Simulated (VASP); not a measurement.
# ZnMo59S119 (a cell with a defect) in VASP: further runs

The runs below take ZnMo59S119 (a cell with a defect) through single point, with PBE.

Everything below comes from runs of VASP 6.6.1. Logs are shortened: lines on timing, memory, paths and dates and some standing lists are left out, and cuts for length are marked.

## (1) The cell of the first run

The cell holds a defect, 179 atoms: a = 15.612 Å, b = 16.224 Å, c = 12.083 Å, α = 90.00°, β = 90.00°, γ = 90.00°.

## (2) Single point, PBE

Contents of INCAR:

```
SYSTEM = ZnMo59S119
ALGO     = Normal         ! electronic algorithm
EDIFF    = 1E-6           ! SCF threshold, eV
ENCUT    = 400            ! plane-wave cutoff, eV
GGA      = PE             ! functional
GGA_COMPAT= .FALSE.      
ISIF     = 2              ! what is computed and relaxed
ISMEAR   = -1             ! smearing method
LASPH    = .TRUE.         ! aspherical terms in the spheres
LCHARG   = .FALSE.        ! write CHGCAR
LREAL    = Auto         
LUSENCCL = .FALSE.      
LWAVE    = .FALSE.        ! write WAVECAR
NBANDS   = 871            ! bands
NELM     = 120            ! most SCF steps
PREC     = Accurate       ! precision mode
SIGMA    = 0.01           ! smearing width, eV
```

Contents of KPOINTS:

```
k-points
0
G
  1 1 1
  0 0 0
```

Contents of POSCAR:

```
ZnMo59S119
1.0
   15.6116446600      0.0000001400      0.0000000000
   -0.0000001500     16.2240970400      0.0000000000
    0.0000000000      0.0000000000     12.0827026900
Mo S Zn
59 119 1
Direct
   -0.0008309801      0.2225642506      0.2501288890
    0.0997039096      0.0558804588      0.2500530781
   -0.0006794277      0.1114685147      0.7500800303
    0.0992466249      0.2781128574      0.7500855754
    0.0014625034      0.5562821140      0.2502100794
    0.0983840006      0.3891441213      0.2503437416
[... 171 lines left out ...]
    0.9012239548      0.9454237629      0.1194799737
    0.6386872938      0.5342122208      0.2547620412
```

Potentials or basis: VASP PAW PBE potentials, release 64 (Mo_sv, S, Zn).

Launch:

```sh
$ cat potpaw_PBE.64/Mo_sv/POTCAR potpaw_PBE.64/S/POTCAR potpaw_PBE.64/Zn/POTCAR > POTCAR
$ mpirun -np 1 vasp_gam > vasp.out
```

OUTCAR:

```text
SYSTEM = ZnMo59S119
   EDIFF = 1E-6
   ENCUT = 400
   GGA = PE
   ISIF = 2
   ISMEAR = -1
   LASPH = .TRUE.
   LREAL = Auto
   NELM = 120
   PREC = Accurate

 ion  position               nearest neighbor table
   1  0.999  0.223  0.250-  63 2.39  67 2.39  62 2.39  66 2.39 162 2.39 158 2.39  48 3.10  13 3.11
                            49 3.11   6 3.11   2 3.13  53 3.13
   2  0.100  0.056  0.250-  86 2.39  90 2.39  79 2.39  66 2.39  62 2.39  83 2.39   9 3.10  13 3.11
                            14 3.11  49 3.11  21 3.12   1 3.13
   3  0.999  0.111  0.750- 160 2.39 156 2.39  60 2.39  64 2.39  61 2.39  65 2.39  59 3.12   4 3.12
                            15 3.12  50 3.12  12 3.12  51 3.13
   4  0.099  0.278  0.750-  64 2.39  60 2.39  84 2.39  69 2.39  88 2.39  73 2.39   3 3.12  16 3.12
                            19 3.12   7 3.12  15 3.12  51 3.12
   5  0.001  0.556  0.250- 170 2.38 166 2.39  71 2.39  75 2.39  70 2.40  74 2.40  52 3.06  17 3.08
                             6 3.11  10 3.11  57 3.13  53 3.15
   6  0.098  0.389  0.250-  94 2.38  98 2.39  70 2.39  74 2.39  63 2.39  67 2.39   5 3.11  18 3.11
                             1 3.11  53 3.12  13 3.13  17 3.14
   7  0.999  0.445  0.750-  72 2.39  68 2.39  69 2.39  73 2.39 168 2.39 164 2.39   8 3.12  51 3.12
                            55 3.12   4 3.12  54 3.12  19 3.12
   8  0.099  0.611  0.750-  77 2.39  72 2.39  81 2.39  68 2.39  92 2.39  96 2.39  19 3.12   7 3.12
                            23 3.12  11 3.12  20 3.12  55 3.13
   9  0.001  0.890  0.250-  79 2.39  83 2.39  78 2.39  82 2.39 178 2.39 174 2.39  57 3.10   2 3.10
[... 25 lines left out ...]
  22  0.302  0.721  0.251- 125 2.40 102 2.40 106 2.40  95 2.40 129 2.40  99 2.41  34 3.10  29 3.11
                            33 3.12  17 3.12  10 3.14  21 3.16
  23  0.199  0.778  0.750-  81 2.39 104 2.39  77 2.39 100 2.39 101 2.39 105 2.40  24 3.12  20 3.12
                            35 3.12   8 3.12  11 3.12  12 3.12
  24  0.299  0.945  0.750- 100 2.39 104 2.39  89 2.39 123 2.39 127 2.39  85 2.39  23 3.12  36 3.12
                            12 3.12  27 3.12  35 3.12  15 3.13
  25  0.398  0.220  0.250- 115 2.38 110 2.38 111 2.38 114 2.38  87 2.40  91 2.40  30 3.06  14 3.09
                            26 3.10  13 3.12  37 3.13  18 3.14
  26  0.499  0.055  0.250- 126 2.38 130 2.38 137 2.39 133 2.39 114 2.39 110 2.39  37 3.09  25 3.10
                            44 3.11  33 3.11  14 3.12  38 3.14
  27  0.399  0.111  0.750-  89 2.39 112 2.39 108 2.39 109 2.39  85 2.39 113 2.39  15 3.12  16 3.12
                            39 3.12  28 3.12  24 3.12  36 3.12
  28  0.499  0.278  0.750- 135 2.39 131 2.39 117 2.39 120 2.39 112 2.39 108 2.39  39 3.12  31 3.12
                            42 3.12  40 3.12  16 3.12  27 3.12
  29  0.393  0.551  0.254- 122 2.22 118 2.35  95 2.35  99 2.36 121 2.38  18 3.03  17 3.03  22 3.11
                            30 3.14  34 3.37
  30  0.495  0.384  0.250- 115 2.38 121 2.38 111 2.38 118 2.39 145 2.40 141 2.40  25 3.06  18 3.08
                            37 3.12  29 3.14  41 3.16
  31  0.399  0.445  0.750- 120 2.39 117 2.39  97 2.39  93 2.39 116 2.39 119 2.39  42 3.12  20 3.12
                            28 3.12  19 3.12  32 3.12  16 3.12
  32  0.500  0.611  0.750- 143 2.39 139 2.39 124 2.39 116 2.39 128 2.39 119 2.39  42 3.12  43 3.12
                            35 3.12  46 3.12  20 3.12  31 3.12
  33  0.398  0.890  0.251- 103 2.38 107 2.39 126 2.39 130 2.40 125 2.40 129 2.41  34 3.04  21 3.09
                            14 3.10  26 3.11  22 3.12  44 3.16
  34  0.501  0.731  0.254- 122 2.22 149 2.35 125 2.35 129 2.36 153 2.38  44 3.02  33 3.04  22 3.10
                            45 3.15  29 3.37
  35  0.400  0.778  0.750- 101 2.39 127 2.39 105 2.39 123 2.39 124 2.39 128 2.39  20 3.12  46 3.12
                            32 3.12  23 3.12  36 3.12  24 3.12
  36  0.499  0.945  0.750- 151 2.39 109 2.39 147 2.39 113 2.39 127 2.39 123 2.39  24 3.12  47 3.12
                            46 3.12  27 3.12  35 3.12  39 3.12
  37  0.599  0.220  0.250- 133 2.38 137 2.38 134 2.40 138 2.40 115 2.40 111 2.40  41 3.05  26 3.09
                            38 3.10  30 3.12  25 3.13  48 3.14
  38  0.700  0.055  0.250- 150 2.38 154 2.38 157 2.39 161 2.39 133 2.39 137 2.39  37 3.10  44 3.10
                            48 3.11  56 3.11  49 3.13  26 3.14
  39  0.599  0.112  0.750- 136 2.39 109 2.39 132 2.39 113 2.39 131 2.39 135 2.39  28 3.12  27 3.12
                            40 3.12  47 3.12  50 3.12  36 3.12
  40  0.699  0.278  0.750- 131 2.39 135 2.39 144 2.39 140 2.39 159 2.39 155 2.39  42 3.12  54 3.12
                            51 3.12  28 3.12  50 3.12  39 3.12
  41  0.698  0.382  0.250- 134 2.36 138 2.36 145 2.40 169 2.42 141 2.42 165 2.42 179 2.64  37 3.05
                            48 3.06  53 3.14  30 3.16  52 3.36
  42  0.599  0.445  0.750- 117 2.39 144 2.39 120 2.39 140 2.39 139 2.40 143 2.40  32 3.12  31 3.12
                            40 3.12  54 3.12  28 3.12  43 3.13
  43  0.699  0.612  0.750- 148 2.39 167 2.39 152 2.39 163 2.39 139 2.40 143 2.40  32 3.12  46 3.12
[... 150 lines left out ...]
 177  0.803  0.781  0.120-  56 2.38  45 2.38  57 2.40
 178  0.901  0.945  0.119-  56 2.39  49 2.39   9 2.39
 179  0.639  0.534  0.255- 122 2.20 142 2.32 141 2.32 146 2.40 145 2.41  52 2.64  41 2.64

  LATTYP: Found a simple orthorhombic cell.
 ALAT       =    12.0827026900
 B/A-ratio  =     1.2920656132
 C/A-ratio  =     1.3427539729

  Lattice vectors:

 A1 = (   0.0000000000,   0.0000000000,  12.0827026900)
 A2 = (  15.6116446600,   0.0000001400,   0.0000000000)
 A3 = (  -0.0000001500,  16.2240970400,   0.0000000000)

Analysis of symmetry for initial positions (statically):
=====================================================================
 Subroutine PRICEL returns:
 Original cell was already a primitive cell.

 Routine SETGRP: Setting up the symmetry group for a
 simple orthorhombic supercell.

 Subroutine GETGRP returns: Found  1 space group operations
 (whereof  1 operations were pure point group operations)
 out of a pool of  8 trial point group operations.

The static configuration has the point symmetry C_1 .

Analysis of symmetry for dynamics (positions and initial velocities):
=====================================================================
 Subroutine PRICEL returns:
 Original cell was already a primitive cell.

 Routine SETGRP: Setting up the symmetry group for a
 simple orthorhombic supercell.

 Subroutine GETGRP returns: Found  1 space group operations
 (whereof  1 operations were pure point group operations)
 out of a pool of  8 trial point group operations.

The dynamic configuration has the point symmetry C_1 .

 Subroutine INISYM returns: Found  1 space group operations
 (whereof  1 operations are pure point group operations),
 and found     1 'primitive' translations

----------------------------------------------------------------------------------------

                                     Primitive cell

  volume of cell :    3060.3654

  direct lattice vectors                    reciprocal lattice vectors
    15.611644660  0.000000140  0.000000000     0.064054750  0.000000001 -0.000000000
    -0.000000150 16.224097040  0.000000000    -0.000000001  0.061636712  0.000000000
     0.000000000  0.000000000 12.082702690     0.000000000 -0.000000000  0.082762940

  length of vectors
    15.611644660 16.224097040 12.082702690     0.064054750  0.061636712  0.082762940

  position of ions in fractional coordinates (direct lattice)
     0.999169020  0.222564251  0.250128889
     0.099703910  0.055880459  0.250053078
     0.999320572  0.111468515  0.750080030
     0.099246625  0.278112857  0.750085575
     0.001462503  0.556282114  0.250210079
     0.098384001  0.389144121  0.250343742
[... 104 lines left out ...]
     0.497816803  0.274284968  0.380804371
     0.399116440  0.222542428  0.880263156
   k-points           NKPTS =      1   k-points in BZ     NKDIM =      1   number of bands    NBANDS=    871
   number of dos      NEDOS =    301   number of ions     NIONS =    179
   total plane-waves  NPLWV = 933120
   dimension x,y,z NGX =   108 NGY =  108 NGZ =   80
   dimension x,y,z NGXF=   216 NGYF=  216 NGZF=  160
   ions per type =              59 119   1
   NGX,Y,Z   is equivalent  to a cutoff of  11.50, 11.07, 11.01 a.u.
   NGXF,Y,Z  is equivalent  to a cutoff of  23.00, 22.13, 22.01 a.u.
 SYSTEM =  ZnMo59S119
   PREC   = accura    normal or accurate (medium, high low for compatibility)
   ISTART =      0    job   : 0-new  1-cont  2-samecut
   ICHARG =      2    charge: 1-file 2-atom 10-const
   ISPIN  =      1    spin polarized calculation?
   LNONCOLLINEAR =      F non collinear calculations
   LSORBIT =      F    spin-orbit coupling
   LASPH  =      T    aspherical Exc in radial PAW
   ENCUT  =  400.0 eV  29.40 Ry    5.42 a.u.  25.46 26.46 19.70*2*pi/ulx,y,z
   NELM   =    120;   NELMIN=  2; NELMDL= -5     # of ELM steps
   EDIFF  = 0.1E-05   stopping-criterion for ELM
   LREAL  =      T    real-space projection
   EDIFFG = 0.1E-04   stopping-criterion for IOM
   NSW    =      0    number of steps for IOM
   IBRION =     -1    ionic relax: 0-MD 1-quasi-New 2-CG
   NFREE  =      0    steps in history (QN), initial steepest desc. (CG)
   ISIF   =      2    stress and relaxation
   ISYM   =      2    0-nonsym 1-usesym 2-fastsym
   POTIM  = 0.5000    time-step for ionic-motion
   TEBEG  =    0.0;   TEEND  =   0.0 temperature during run
   PSTRESS=    0.0 pullay stress
   NELECT =    1552.0000    total number of electrons
   NUPDOWN=      -1.0000    fix difference up-down
   EMIN   =  10.00;   EMAX   =-10.00  energy-range for DOS
   EFERMI =   0.00;   METHOD = LEGACY
   ISMEAR =    -1;   SIGMA  =   0.01  broadening in eV -4-tet -1-fermi 0-gaus
   EFERMI_NEDOS =   21; number of points for ismear=-14 and -15
   IALGO  =     38    algorithm
   IMIX   =      4    mixing-type and parameters
     AMIX     =   0.40;   BMIX     =  1.00
     AMIX_MAG =   1.60;   BMIX_MAG =  1.00
  volume/ion in A,a.u.               =      17.10       115.38
  Fermi-wavevector in a.u.,A,eV,Ry     =   1.305512  2.467061 23.189259  1.704362
  Thomas-Fermi vector in A             =   2.436376
   LORBIT       =      0    0 simple, 1 ext, 2 COOP (PROOUT), +10 PAW based schemes
   GGA     = PE    functional components
   LHFCALC =     F    Hartree Fock is set to
   AEXX    =    0.0000 exact exchange contribution
   IVDW    =     0    specifies the selected vdW correction
   LEPSILON=     F    determine dielectric tensor
   LRPA    =     F    only Hartree local field effects (RPA)
 non-spin polarized calculation
  energy-cutoff  :      400.00
  volume of cell :     3060.37
 maximum number of plane-waves:     27791
 NGX is ok and might be reduce to   108
   NGX = 51   NGY = 53   NGZ = 39

 number of electron    1552.0000433 magnetization

 Free energy of the ion-electron system (eV)
  ---------------------------------------------------
  ext. energy  EPLUGINS =         0.00000000
  ---------------------------------------------------
  free energy    TOTEN  =     -1282.20039520 eV

  energy without entropy =    -1282.20035363  energy(sigma->0) =    -1282.20037442

 E-fermi :   8.0040     XC(G=0): -11.0585

 val. band max:        7.9119854463   @ k =   0.0000   0.0000   0.0000
 cond. band min:       8.0958878666   @ k =   0.0000   0.0000   0.0000
 fundamental gap:      0.1839024202
 Fermi energy:         8.0039623982

 k-point     1 :       0.0000    0.0000    0.0000
  band No.  band energies     occupation
      1     -53.5075      2.00000
      2     -53.4961      2.00000
      3     -53.4950      2.00000
      4     -53.4936      2.00000
      5     -53.4917      2.00000
      6     -53.4836      2.00000
[... 780 lines left out ...]
    787       9.0989      0.00000
    788       9.1302      0.00000
 [bands above 788 left out]

------------------------ aborting loop because EDIFF is reached ----------------------------------------

  FORCE on cell =-STRESS in cart. coord.  units (eV):
  Direction    XX          YY          ZZ          XY          YZ          ZX
  --------------------------------------------------------------------------------------
  -------------------------------------------------------------------------------------
  Total      139.4457635    143.4030677     87.2027062      3.5150677      0.2743321     -0.5039328
  in kB       73.0033223     75.0750694     45.6527836      1.8402253      0.1436197     -0.2638214
  external PRESSURE =      64.5770584 kB  Pullay stress =       0.0000000 kB

 VOLUME and BASIS-vectors are now :
 -----------------------------------------------------------------------------
  energy-cutoff  :      400.00
  volume of cell :     3060.37
      direct lattice vectors                 reciprocal lattice vectors
    15.611644660  0.000000140  0.000000000     0.064054750  0.000000001 -0.000000000
    -0.000000150 16.224097040  0.000000000    -0.000000001  0.061636712  0.000000000
     0.000000000  0.000000000 12.082702690     0.000000000 -0.000000000  0.082762940

 POSITION                                       TOTAL-FORCE (eV/Angst)
 -----------------------------------------------------------------------------------
     15.59867      3.61090      3.02223        -0.002518      0.000363      0.000557
      1.55654      0.90661      3.02132        -0.002261     -0.001127     -0.000980
     15.60104      1.80848      9.06299         0.001283     -0.000527      0.000277
      1.54940      4.51213      9.06306         0.001792      0.000016      0.000367
      0.02283      9.02517      3.02321        -0.003281     -0.005594      0.000501
      1.53594      6.31351      3.02483         0.008578      0.002310      0.003994
[... 171 lines left out ...]
     14.06959     15.33865      1.44364         0.000977     -0.001039      0.013646
      9.97096      8.66711      3.07821        -0.115695      0.045495      0.112596
 -----------------------------------------------------------------------------------
    total drift:                                0.002805     -0.008414      0.002194

  FREE ENERGIE OF THE ION-ELECTRON SYSTEM (eV)
  ---------------------------------------------------
  free  energy   TOTEN  =     -1282.2003951975 eV

  energy  without entropy=    -1282.2003536339  energy(sigma->0) =    -1282.20037442
```

Run time: 6.5 min. Hardware: 1 × NVIDIA H100 80GB with 1 thread of AMD EPYC 7R13 (Zen 3), shared host; peak memory 2.5 GiB.

What came out:

| Quantity | Value |
| --- | --- |
| Free energy | -1282.2004 eV |
| Pressure | 6.5 GPa |
| Largest force | 0.799 eV/Å |

Stress tensor (GPa, compression positive):
```
 7.30  0.18 -0.03
 0.18  7.51  0.01
-0.03  0.01  4.57
```

Levels at points of the mesh, in eV from the Fermi level:
| k point | band 774 | band 775 | band 776 | band 777 | band 778 | band 779 |
| --- | --- | --- | --- | --- | --- | --- |
| (0.00, 0.00, 0.00) | -0.32 | -0.14 | -0.09 | 0.09 | 0.53 | 0.84 |

Caveat: the k points lie up to 0.52 Å⁻¹ apart.

## (3) Single point, PBE

Contents of INCAR:

```
SYSTEM = ZnMo59S119
ALGO = Normal
EDIFF = 1E-6
ENCUT = 400
GGA = PE
GGA_COMPAT = .False.
ISIF = 2
ISMEAR = -1
LASPH = .True.
LCHARG = .False.
LREAL = Auto
LUSENCCL = .False.
LWAVE = .False.
NBANDS = 871
NELM = 120
PREC = Accurate
SIGMA = 0.01
```

Contents of KPOINTS:

```
k-points
0
Gamma
  1 1 1
  0 0 0
```

Contents of POSCAR:

```
ZnMo59S119
1.0
   15.6116446600      0.0000001400      0.0000000000
   -0.0000001500     16.2240970400      0.0000000000
    0.0000000000      0.0000000000     12.0827026900
Mo S Zn
59 119 1
Direct
   -0.0008292507      0.2225666545      0.2507642601
    0.0997042940      0.0558800273      0.2508235184
   -0.0006819899      0.1114695626      0.7507315402
    0.0992434862      0.2781140285      0.7507268227
    0.0014633361      0.5562851959      0.2506628755
    0.0983866269      0.3891479428      0.2505244131
[... 171 lines left out ...]
    0.9012980662      0.9454212358      0.1200910125
    0.6386897920      0.5342109265      0.2461239076
```

Potentials or basis: VASP PAW PBE potentials, release 64 (Mo_sv, S, Zn).

Launch:

```sh
$ cat potpaw_PBE.64/Mo_sv/POTCAR potpaw_PBE.64/S/POTCAR potpaw_PBE.64/Zn/POTCAR > POTCAR
$ mpirun -np 1 vasp_gam > vasp.out
```

It took 6.7 min on 1 × NVIDIA H100 80GB with 1 thread of AMD EPYC 7R13 (Zen 3), shared host; peak memory 2.5 GiB.

It converged, with:

```
Free energy   : -1282.1995 eV
Pressure      : 6.5 GPa
Largest force : 0.797 eV/Å
```

Stress tensor (GPa, compression positive):
```
 7.30  0.18  0.02
 0.18  7.51 -0.01
 0.02 -0.01  4.57
```

Levels at points of the mesh, in eV from the Fermi level:
```csv
k point,band 774,band 775,band 776,band 777,band 778,band 779
"(0.00, 0.00, 0.00)",-0.32,-0.14,-0.09,0.09,0.53,0.84
```

Caveat: the k points lie up to 0.52 Å⁻¹ apart.

## (4) Single point, PBE

Edit INCAR of step 3 so:

```diff
@@ -9,5 +9,7 @@
 LASPH = .True.
-LCHARG = .False.
+LCHARG = .True.
+LELF = .True.
 LREAL = Auto
 LUSENCCL = .False.
+LVHAR = .True.
 LWAVE = .False.
```

KPOINTS is that of step 3.

Contents of POSCAR:

```
ZnMo59S119
1.0
   15.6116446600      0.0000001400      0.0000000000
   -0.0000001500     16.2240970400      0.0000000000
    0.0000000000      0.0000000000     12.0827026900
Mo S Zn
59 119 1
Direct
   -0.0008015790      0.2226353794      0.2508892321
    0.0997985826      0.0558847117      0.2510262876
   -0.0006151808      0.1114534754      0.7509703940
    0.0993086299      0.2781008999      0.7509623660
    0.0013685351      0.5561033676      0.2504535680
    0.0986317004      0.3892506912      0.2503482108
[... 171 lines left out ...]
    0.9010936675      0.9452607338      0.1204579834
    0.6281126873      0.5401928311      0.2441542324
```

Launch:

```sh
$ cat potpaw_PBE.64/Mo_sv/POTCAR potpaw_PBE.64/S/POTCAR potpaw_PBE.64/Zn/POTCAR > POTCAR
$ mpirun -np 1 vasp_gam > vasp.out
```

Run time: 7.4 min. Hardware: 1 × NVIDIA H100 80GB with 1 thread of AMD EPYC 7R13 (Zen 3), shared host; peak memory 2.5 GiB.

It converged, with:

* Free energy: -1282.6483 eV
* Pressure: 6.2 GPa
* Largest force: 0.633 eV/Å

Stress tensor (GPa, compression positive):
```
 6.93  0.19  0.02
 0.19  7.15 -0.01
 0.02 -0.01  4.61
```

Levels at points of the mesh, in eV from the Fermi level:
```
           k point  band 772  band 773  band 774  band 775  band 776  band 777  band 778  band 779  band 780  band 781
(0.00, 0.00, 0.00)     -0.71     -0.44     -0.37     -0.11     -0.10      0.10      0.54      0.73      0.86      0.91
```

Caveat: the k points lie up to 0.52 Å⁻¹ apart.

## (5) The runs side by side

| cell | pressure (GPa) | largest force (eV/Å) |
| --- | --- | --- |
| as given, atomic positions A | 6.5 | 0.80 |
| as given, atomic positions B | 6.5 | 0.80 |
| as given, atomic positions C | 6.2 | 0.63 |

Alike in all rows: task single point; level PBE; potentials or basis VASP PAW PBE potentials, release 64 (Mo_sv, S, Zn); no spin polarisation; k mesh 1 × 1 × 1; cutoff (eV) 400; smearing fermi-dirac 0.01 eV.

Caveats: all runs use coarse meshes.

Total energies depend on the potentials used, so only differences within one code and one set of settings carry meaning.
